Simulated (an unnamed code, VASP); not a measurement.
# Mg: VASP beside the unnamed code

The input INCAR:

```
PREC = Accurate ; ENCUT = 520
EDIFF = 1E-8 ; ISMEAR = -1
SIGMA = 0.08 ; LREAL = F
LASPH = T ; NELM = 120
ALGO = Normal ; ISIF = 2
LWAVE = F ; LCHARG = F
GGA = PS ; LEFG = T
NBANDS = 9 ; GGA_COMPAT = F
```

KPOINTS

```
Automatic mesh
0
Gamma
  12 12 7
```

POSCAR

```
Mg
1.0
    3.2734569632      0.0000000000      0.0000000000
   -1.6367284815      2.8348968883      0.0000000000
    0.0000000000      0.0000000000      5.2103300000
Mg
2
Direct
    0.3333333333      0.6666666667      0.2500000000
    0.6666666667      0.3333333333      0.7500000000
```

Input for the unnamed code:

```yaml
crystal:
  lattice:
    - [3.2734569632, 0.0, 0.0]
    - [-1.6367284815, 2.8348968883, 0.0]
    - [0.0, 0.0, 5.21033]
  atoms:
    - { symbol: Mg, position: [0.3333333333, 0.6666666667, 0.25] }
    - { symbol: Mg, position: [0.6666666667, 0.3333333333, 0.75] }
kpoints:
  mp_grid: { grid: [12, 12, 7] }
scf:
  occupations: { method: fermi_dirac, width: 0.08 }
hamiltonian:
  xc: pbesol
  pseudopotentials: { kind: all_electron, datasets: crystal }
output:
  forces: true
  stress: true
  eigenvalues: true
  efg: { contact_densities: true }
```

Change from the starting cell: equal xx and yy strain of +2 %, crystal datasets.

Alike in both runs: task electric field gradients; functional PBEsol; k mesh 12 × 12 × 7; occupations fermi-dirac, width 0.08 eV; no spin polarisation.

|  | VASP | unnamed code |
| --- | --- | --- |
| version | VASP 6.6.1 | unnamed code |
| potentials or method | VASP PAW PBE potentials, release 64 (Mg), cutoff 520 eV | all-electron PAW with datasets made for the crystal, scalar-relativistic |

The unnamed code gave:

* pressure (GPa): -2.3
* traceless stress, the component that is largest in VASP (GPa): 0.17
* size of Vzz on the site where it differs most (V/Å²): 0.2

What did VASP give for the same quantities?

Pressure (GPa): -2.4; traceless stress, the component that is largest in VASP (GPa): 0.17; size of Vzz on the site where it differs most (V/Å²): 0.0.

VASP's potentials were made for PBE, not for PBEsol. The unnamed code ran all-electron here, and VASP with PAW potentials.

Time and hardware:

|  | VASP | unnamed code |
| --- | --- | --- |
| wall time | not given | 1.9 s |
| run on | 1 core | 1 thread |
| processor | Intel Xeon 8259CL | Arm Neoverse V2 |
| launch command | `mpirun -np 1 vasp_std > vasp.out` | `dft run input.yaml --threads 1 --pin off --max-ram 3072MiB --backend cpu --events-out ev --progress --plain --runs-dir out` |

Each time is that of a single run on a host shared with other jobs, which can slow it. A time includes anything else that the run computed. The unnamed code was a development build. These times show the scale of the cost.
